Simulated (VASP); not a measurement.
Here is a VASP 6.6.1 calculation.

INCAR

```
ALGO = Normal ; EDIFF = 1E-7
ENCUT = 520 ; GGA = PE
ISIF = 2 ; ISMEAR = 0
LASPH = True ; LCHARG = False
LREAL = False ; LWAVE = False
NBANDS = 41 ; NELM = 60
PREC = Accurate ; SIGMA = 0.1
```

The input KPOINTS:

```
k-points
0
Gamma
  6 6 6
```

The input POSCAR:

```
Be3Zn2Se5
1.0
   -1.9004528772      1.9004528772     13.6381444784
    1.9004528772     -1.9004528772     13.6381444784
    1.9004528772      1.9004528772    -13.6381444784
Be Zn Se
3 2 5
Direct
    0.5000000000      0.5000000000      0.0000000000
    0.7038417478      0.7038417478      0.0000000000
    0.2961582522      0.2961582522      0.0000000000
    0.8979783125      0.8979783125      0.0000000000
    0.1020216875      0.1020216875      0.0000000000
    0.4545601049      0.9545601049      0.5000000000
    0.0454398951      0.5454398951      0.5000000000
    0.6585661522      0.1585661522      0.5000000000
    0.2500000000      0.7500000000      0.5000000000
    0.8414338478      0.3414338478      0.5000000000
```

Potentials or basis: VASP PAW PBE potentials, release 64 (Be, Zn, Se).

Command:

```console
$ cat potpaw_PBE.64/Be/POTCAR potpaw_PBE.64/Zn/POTCAR potpaw_PBE.64/Se/POTCAR > POTCAR
$ mpirun -np 1 vasp_std > vasp.out
```

(1) Predict the pressure.

(2) What does it give for the largest force?

(3) Estimate the band gap on the k mesh.

Answers

(1) 0.2 GPa.

(2) 0.007 eV/Å.

(3) 2.47 eV.

Time and hardware: the PBE single point behind this (10 atoms in its input) took 73 min (wall time) on one MPI rank of AMD EPYC 7R13. The host was shared, so the time is rough.
